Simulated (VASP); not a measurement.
# Sb in VASP: a series of runs, part 2 of 2

VASP 6.6.1. Earlier steps stand in the parts before.

### Step 3. Single point, PBE

File INCAR:

```
  PREC = Accurate
  ENCUT = 520
  EDIFF = 1E-6
  ISMEAR = -1
  SIGMA = 0.05
  LREAL = False
  LASPH = True
  NELM = 80
  ALGO = Normal
  ISIF = 2
  LWAVE = False
  LCHARG = False
  LDIPOL = True
  IDIPOL = 3
  DIPOL = 0.5 0.5 0.500
  GGA = PE
  NBANDS = 24
  EFIELD = -0.2
```

File KPOINTS:

```
Automatic mesh
0
Gamma
  10 10 1
```

File POSCAR:

```
Sb
1.0
    3.3880510205      0.0000000000      0.0000000000
    0.0000000000      3.3880510205      0.0000000000
    0.0000000000      0.0000000000     27.9786000000
Sb
6
Direct
    0.2500000000      0.2500000000      0.2899181489
    0.7500000000      0.7500000000      0.3662126793
    0.2500000000      0.2500000000      0.4549915799
    0.7500000000      0.7500000000      0.5450083506
    0.2500000000      0.2500000000      0.6337873497
    0.7500000000      0.7500000000      0.7100818916
```

Potentials or basis: VASP PAW PBE potentials, release 64 (Sb).

Command:

```console
$ cat potpaw_PBE.64/Sb/POTCAR > POTCAR
$ mpirun -np 1 vasp_std > vasp.out
```

OUTCAR:

```text
PREC = Accurate
   ENCUT = 520
   EDIFF = 1E-6
   ISMEAR = -1
   LREAL = False
   LASPH = True
   NELM = 80
   ISIF = 2
   GGA = PE

 ion  position               nearest neighbor table
   1  0.250  0.250  0.290-   2 3.21   2 3.21   2 3.21   2 3.21
   2  0.750  0.750  0.366-   1 3.21   1 3.21   1 3.21   1 3.21   3 3.45   3 3.45   3 3.45   3 3.45

   3  0.250  0.250  0.455-   2 3.45   2 3.45   2 3.45   2 3.45   4 3.48   4 3.48   4 3.48   4 3.48

   4  0.750  0.750  0.545-   5 3.45   5 3.45   5 3.45   5 3.45   3 3.48   3 3.48   3 3.48   3 3.48

   5  0.250  0.250  0.634-   6 3.21   6 3.21   6 3.21   6 3.21   4 3.45   4 3.45   4 3.45   4 3.45

   6  0.750  0.750  0.710-   5 3.21   5 3.21   5 3.21   5 3.21

  LATTYP: Found a simple tetragonal cell.
 ALAT       =     3.3880510205
 C/A-ratio  =     8.2580220400

  Lattice vectors:

 A1 = (   3.3880510205,   0.0000000000,   0.0000000000)
 A2 = (   0.0000000000,   3.3880510205,   0.0000000000)
 A3 = (   0.0000000000,   0.0000000000,  27.9786000000)

Analysis of symmetry for initial positions (statically):
=====================================================================
 Subroutine PRICEL returns:
[... 189 lines left out ...]
      1     -10.4987      2.00000
      2     -10.3294      2.00000
      3      -9.3832      2.00000
      4      -8.1607      2.00000
      5      -6.7050      2.00000
      6      -5.8515      2.00000
[... 556 lines left out ...]
     23       2.6003      0.00033
     24       2.6193      0.00022

------------------------ aborting loop because EDIFF is reached ----------------------------------------

 vacuum level on the upper side and lower side of the slab       (xc-potential included)         1.284        -1.296

  FORCE on cell =-STRESS in cart. coord.  units (eV):
  Direction    XX          YY          ZZ          XY          YZ          ZX
  --------------------------------------------------------------------------------------
  -------------------------------------------------------------------------------------
  Total       -1.2003975     -1.2003975     -0.1324028      0.0000000      0.0000000      0.0000000
  in kB       -5.9883860     -5.9883860     -0.6605135      0.0000000      0.0000000      0.0000000
  external PRESSURE =      -4.2124285 kB  Pullay stress =       0.0000000 kB

 VOLUME and BASIS-vectors are now :
 -----------------------------------------------------------------------------
  energy-cutoff  :      520.00
  volume of cell :      321.16
      direct lattice vectors                 reciprocal lattice vectors
     3.388051020  0.000000000  0.000000000     0.295154941  0.000000000  0.000000000
     0.000000000  3.388051020  0.000000000     0.000000000  0.295154941  0.000000000
     0.000000000  0.000000000 27.978600000     0.000000000  0.000000000  0.035741603

 POSITION                                       TOTAL-FORCE (eV/Angst)
 -----------------------------------------------------------------------------------
      0.84701      0.84701      8.11150         0.000000      0.000000      0.002421
      2.54104      2.54104     10.24612        -0.000000      0.000000      0.008202
      0.84701      0.84701     12.73003         0.000000      0.000000     -0.004757
      2.54104      2.54104     15.24857        -0.000000      0.000000      0.003321
      0.84701      0.84701     17.73248         0.000000     -0.000000      0.002818
      2.54104      2.54104     19.86710         0.000000      0.000000     -0.012005
 -----------------------------------------------------------------------------------
    total drift:                                0.000000      0.000000     -0.000694

  FREE ENERGIE OF THE ION-ELECTRON SYSTEM (eV)
  ---------------------------------------------------
  free  energy   TOTEN  =       -22.6403679027 eV

  energy  without entropy=      -22.6189856022  energy(sigma->0) =      -22.62967675

 vacuum level on the upper side and lower side of the slab         7.668         5.148
```

OSZICAR:

```text
N       E                     dE             d eps       ncg     rms          rms(c)
DAV:   1     0.164479312842E+03    0.16448E+03   -0.92486E+03  1008   0.923E+02
DAV:   2    -0.802386626928E+01   -0.17250E+03   -0.16116E+03  1368   0.156E+02
DAV:   3    -0.237043586863E+02   -0.15680E+02   -0.15318E+02  1312   0.517E+01
[... 26 lines left out ...]
DAV:  30    -0.226404056800E+02    0.17571E-04   -0.15755E-05  1176   0.147E-02    0.115E-01
DAV:  31    -0.226403857503E+02    0.19930E-04   -0.10766E-05  1160   0.126E-02    0.827E-02
DAV:  32    -0.226403724252E+02    0.13325E-04   -0.19666E-05  1152   0.158E-02    0.499E-02
DAV:  33    -0.226403676710E+02    0.47542E-05   -0.10897E-05  1184   0.122E-02    0.298E-02
DAV:  34    -0.226403679027E+02   -0.23166E-06   -0.48916E-06   856   0.797E-03
   1 F= -.22640368E+02 E0= -.22629677E+02  d E =-.213823E-01
```

Wall time 2.8 min (1 thread of Intel Xeon 6975P-C (Granite Rapids), shared host); peak memory 0.48 GiB.

What came out:

* Free energy: -22.6404 eV
* Largest force: 0.012 eV/Å
* Band gap on the k mesh: zero (bands 15 and 16 overlap by 3.10 eV)

Forces on the atoms (eV/Å):
```
Sb   0.000  0.000  0.002
Sb   0.000  0.000  0.008
Sb   0.000  0.000 -0.005
Sb   0.000  0.000  0.003
Sb   0.000  0.000  0.003
Sb   0.000  0.000 -0.012
```

Levels at points of the mesh, in eV from the Fermi level:
| k point | band 12 | band 13 | band 14 | band 15 | band 16 | band 17 |
| --- | --- | --- | --- | --- | --- | --- |
| (0.00, 0.00, 0.00) | 0.67 | 0.67 | 1.04 | 1.65 | 1.65 | 2.66 |
| (0.50, 0.00, 0.00) | -3.04 | -0.62 | -0.61 | 1.21 | 1.21 | 2.63 |
| (0.50, 0.50, 0.00) | -3.50 | -2.22 | -2.22 | -1.12 | -1.12 | -0.78 |

Caveat: spin-orbit coupling is left out, which moves the levels of the heavy elements.

### Step 4. Single point, PBE

File INCAR:

```
SYSTEM = Sb
PREC = Accurate
ENCUT = 520
EDIFF = 1E-6
ISMEAR = -1
SIGMA = 0.05
LREAL = .FALSE.
LASPH = .TRUE.
NELM = 100
ALGO = Normal
ISIF = 2
LWAVE = .FALSE.
LCHARG = .FALSE.
GGA = PE
NBANDS = 24
```

File KPOINTS:

```
Automatic mesh
0
G
  10 10 1
  0 0 0
```

POSCAR is that of step 3.

Potentials or basis: VASP PAW PBE potentials, release 64 (Sb).

Command:

```console
$ cat potpaw_PBE.64/Sb/POTCAR > POTCAR
$ mpirun -np 1 vasp_std > vasp.out
```

OUTCAR:

```text
SYSTEM = Sb
   PREC = Accurate
   ENCUT = 520
   EDIFF = 1E-6
   ISMEAR = -1
   LREAL = .FALSE.
   LASPH = .TRUE.
   NELM = 100
   ISIF = 2
   GGA = PE

 ion  position               nearest neighbor table
   1  0.250  0.250  0.290-   2 3.21   2 3.21   2 3.21   2 3.21
   2  0.750  0.750  0.366-   1 3.21   1 3.21   1 3.21   1 3.21   3 3.45   3 3.45   3 3.45   3 3.45

   3  0.250  0.250  0.455-   2 3.45   2 3.45   2 3.45   2 3.45   4 3.48   4 3.48   4 3.48   4 3.48

   4  0.750  0.750  0.545-   5 3.45   5 3.45   5 3.45   5 3.45   3 3.48   3 3.48   3 3.48   3 3.48

   5  0.250  0.250  0.634-   6 3.21   6 3.21   6 3.21   6 3.21   4 3.45   4 3.45   4 3.45   4 3.45

   6  0.750  0.750  0.710-   5 3.21   5 3.21   5 3.21   5 3.21

  LATTYP: Found a simple tetragonal cell.
 ALAT       =     3.3880510205
 C/A-ratio  =     8.2580220400

  Lattice vectors:

 A1 = (   3.3880510205,   0.0000000000,   0.0000000000)
 A2 = (   0.0000000000,   3.3880510205,   0.0000000000)
 A3 = (   0.0000000000,   0.0000000000,  27.9786000000)

Analysis of symmetry for initial positions (statically):
[... 181 lines left out ...]
 val. band max:        2.1492122724   @ k =   0.5000   0.5000   0.0000
 cond. band min:       2.2161961967   @ k =   0.1000   0.0000   0.0000
 fundamental gap:      0.0669839243
 Fermi energy:         2.1650162745

 k-point     1 :       0.0000    0.0000    0.0000
  band No.  band energies     occupation
      1     -10.4978      2.00000
      2     -10.3285      2.00000
      3      -9.3826      2.00000
      4      -8.1599      2.00000
      5      -6.7043      2.00000
      6      -5.8509      2.00000
[... 556 lines left out ...]
     23       2.6104      0.00027
     24       2.6105      0.00027

------------------------ aborting loop because EDIFF is reached ----------------------------------------

  FORCE on cell =-STRESS in cart. coord.  units (eV):
  Direction    XX          YY          ZZ          XY          YZ          ZX
  --------------------------------------------------------------------------------------
  -------------------------------------------------------------------------------------
  Total       -1.2030980     -1.2030980     -0.1133003      0.0000000      0.0000000     -0.0000000
  in kB       -6.0018579     -6.0018579     -0.5652176      0.0000000      0.0000000     -0.0000000
  external PRESSURE =      -4.1896445 kB  Pullay stress =       0.0000000 kB

 VOLUME and BASIS-vectors are now :
 -----------------------------------------------------------------------------
  energy-cutoff  :      520.00
  volume of cell :      321.16
      direct lattice vectors                 reciprocal lattice vectors
     3.388051020  0.000000000  0.000000000     0.295154941  0.000000000  0.000000000
     0.000000000  3.388051020  0.000000000     0.000000000  0.295154941  0.000000000
     0.000000000  0.000000000 27.978600000     0.000000000  0.000000000  0.035741603

 POSITION                                       TOTAL-FORCE (eV/Angst)
 -----------------------------------------------------------------------------------
      0.84701      0.84701      8.11150        -0.000000      0.000000      0.008759
      2.54104      2.54104     10.24612         0.000000      0.000000      0.002576
      0.84701      0.84701     12.73003        -0.000000     -0.000000     -0.004602
      2.54104      2.54104     15.24857         0.000000      0.000000      0.004602
      0.84701      0.84701     17.73248         0.000000     -0.000000     -0.002576
      2.54104      2.54104     19.86710         0.000000     -0.000000     -0.008759
 -----------------------------------------------------------------------------------
    total drift:                                0.000000     -0.000000      0.000647

  FREE ENERGIE OF THE ION-ELECTRON SYSTEM (eV)
  ---------------------------------------------------
  free  energy   TOTEN  =       -22.6215036373 eV

  energy  without entropy=      -22.6001249452  energy(sigma->0) =      -22.61081429
```

OSZICAR:

```text
N       E                     dE             d eps       ncg     rms          rms(c)
DAV:   1     0.167422149014E+03    0.16742E+03   -0.92273E+03  1008   0.923E+02
DAV:   2    -0.708359541989E+01   -0.17451E+03   -0.16306E+03  1384   0.156E+02
DAV:   3    -0.221989948442E+02   -0.15115E+02   -0.14700E+02  1336   0.508E+01
[... 15 lines left out ...]
DAV:  19    -0.226214951917E+02   -0.13037E-04   -0.61924E-07   848   0.216E-03    0.233E-03
DAV:  20    -0.226215003339E+02   -0.51422E-05   -0.23020E-07   816   0.128E-03    0.715E-04
DAV:  21    -0.226215023110E+02   -0.19771E-05   -0.12091E-07   744   0.874E-04    0.307E-04
DAV:  22    -0.226215035502E+02   -0.12392E-05   -0.80989E-08   768   0.541E-04    0.175E-04
DAV:  23    -0.226215036373E+02   -0.87009E-07   -0.39054E-09   640   0.207E-04
   1 F= -.22621504E+02 E0= -.22610814E+02  d E =-.213787E-01
```

stdout:

```text
POSCAR found type information on POSCAR Sb
 POSCAR found :  1 types and       6 ions
 scaLAPACK will be used
 LDA part: xc-table for (Slater+PW92), standard interpolation
 POSCAR, INCAR and KPOINTS ok, starting setup
 FFT: planning ... GRIDC
 FFT: planning ... GRID_SOFT
 FFT: planning ... GRID
 WAVECAR not read
 entering main loop
```

Run time: 1.9 min. Hardware: 1 thread of Intel Xeon 6975P-C (Granite Rapids), shared host; peak memory 0.48 GiB.

What came out:

- Free energy: -22.6215 eV
- Largest force: 0.009 eV/Å
- Band gap on the k mesh: zero (bands 15 and 16 overlap by 3.11 eV)

Forces in eV/Å, atoms in the order of the input:
```
Sb   0.000  0.000  0.009
Sb   0.000  0.000  0.003
Sb   0.000  0.000 -0.005
Sb   0.000  0.000  0.005
Sb   0.000  0.000 -0.003
Sb   0.000  0.000 -0.009
```

Levels at points of the mesh, in eV from the Fermi level:
```csv
k point,band 10,band 11,band 12,band 13,band 14,band 15,band 16,band 17,band 18,band 19
"(0.00, 0.00, 0.00)",0.48,0.48,0.67,0.67,1.04,1.65,1.65,2.68,2.88,2.88
"(0.50, 0.00, 0.00)",-4.35,-3.04,-3.04,-0.61,-0.61,1.21,1.21,2.63,2.63,3.21
"(0.50, 0.50, 0.00)",-4.49,-3.50,-3.50,-2.22,-2.22,-1.12,-1.12,-0.78,-0.78,-0.58
```

Caveat: there is no dipole correction, which matters where the two faces differ; spin-orbit coupling is left out, which moves the levels of the heavy elements.

### Step 5. Summary

| dipole correction | electric field (eV/Å) | gap on the mesh (eV) | largest force (eV/Å) |
| --- | --- | --- | --- |
| yes | - | none | 0.01 |
| yes | -0.2 eV/Å | none | 0.01 |
| no | - | none | 0.01 |

Alike in all rows: task single point; level PBE; potentials or basis VASP PAW PBE potentials, release 64 (Sb); no spin polarisation; cell as given; k mesh 10 × 10 × 1; cutoff (eV) 520; smearing fermi-dirac 0.05 eV.

Caveats: spin-orbit coupling is left out, which moves the levels of the heavy elements; there is no dipole correction, which matters where the two faces differ (at least some runs).

Total energies depend on the potentials used, so only differences within one code and one set of settings carry meaning.

The gap in the log of VASP goes by the Fermi energy; the results here count the filled bands.